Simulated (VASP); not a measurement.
Here is a VASP 6.6.1 calculation.

Contents of INCAR:

```
PREC = Accurate ; ENCUT = 500
EDIFF = 1E-6 ; ISMEAR = 0
SIGMA = 0.05 ; LREAL = F
LASPH = T ; NELM = 120
ALGO = Normal ; ISIF = 2
LWAVE = F ; LCHARG = F
GGA = PE ; NBANDS = 34
GGA_COMPAT = F
```

KPOINTS

```
regular mesh
0
Gamma
  4 4 4
```

POSCAR

```
In3TeCl
1.0
    6.0691138908      0.0000000000      0.0000000000
    0.0000000000      6.0691138908      0.0000000000
    0.0000000000      0.0000000000      6.0691138908
Cl Te In
1 1 3
Direct
    0.0000000000      0.0000000000      0.0000000000
    0.5000000000      0.5000000000      0.5000000000
    0.5000000000      0.5000000000      0.0000000000
    0.5000000000      0.0000000000      0.5000000000
    0.0000000000      0.5000000000      0.5000000000
```

Potentials or basis: VASP PAW PBE potentials, release 64 (Cl, Te, In_d).

Launch:

```bash
$ cat potpaw_PBE.64/Cl/POTCAR potpaw_PBE.64/Te/POTCAR potpaw_PBE.64/In_d/POTCAR > POTCAR
$ mpirun -np 1 vasp_std > vasp.out
```

Question: What does it give for the pressure?

Answer: 0.7 GPa.

Question: Predict the band gap on the k mesh.

Answer: Zero (bands 26 and 27 overlap by 0.08 eV).

Caveat: spin-orbit coupling is left out, which moves the levels of the heavy elements.

The PBE single point behind this (5 atoms in its input) took 83 s on one MPI rank of Intel Xeon 8481C. The host was shared, so the time is rough.
